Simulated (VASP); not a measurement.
GaGe:

```
Ga Ge
1.0
     3.66844    0.00000    0.00000
     0.00000    3.66844    0.00000
     0.00000    0.00000    3.66844
Ga Ge
1 1
Direct
  0.00000 0.00000 0.00000
  0.50000 0.50000 0.50000
```

```yaml
Program: VASP 6.6.1
Task: relaxation of cell and atoms
Functional: r2SCAN
Potentials_or_basis: VASP PAW PBE potentials, release 64 (Ga_d, Ge_d)
Cutoff: 600 eV
k_mesh: 6 × 6 × 6
Occupations: gaussian, width 0.1 eV
Spin: no spin polarisation
```

At the start: pressure -9.1 GPa; volume 24.68 Å³/atom.

How do energy, volume and symmetry change on relaxing?

Over 3 steps the energy falls by 249.6 meV/atom and the volume is 18.37 Å³/atom (-25.6 %); space group Pm-3m (No. 221, to 0.1 Å) before and after.

The path:
```csv
step,energy change (eV),largest force (eV/Å),pressure (GPa),volume (Å³)
1,0.0000,0.0000,-9.10,49.37
2,-0.4450,0.0000,-4.85,40.01
3,-0.4991,0.0000,0.02,36.74
```

Final structure:
```
Ga Ge
1.0
     3.32443    0.00000    0.00000
     0.00000    3.32443    0.00000
     0.00000    0.00000    3.32443
Ga Ge
1 1
Direct
  0.00000 0.00000 0.00000
  0.50000 0.50000 0.50000
```

Caveat: the volume moved by over 15 % at a fixed basis, so the end points are rough; the highest band is partly filled, so the run has too few bands; the PAW data sets were made with another functional, which shifts forces and pressure a little.

Cost: the r2SCAN cell relaxation behind this (2 atoms in its input) took 99 s on one MPI rank of Intel Xeon 6975P-C (Granite Rapids). Command: `mpirun -np 1 vasp_std > vasp.out`. The host was shared with other jobs, which can slow a run.
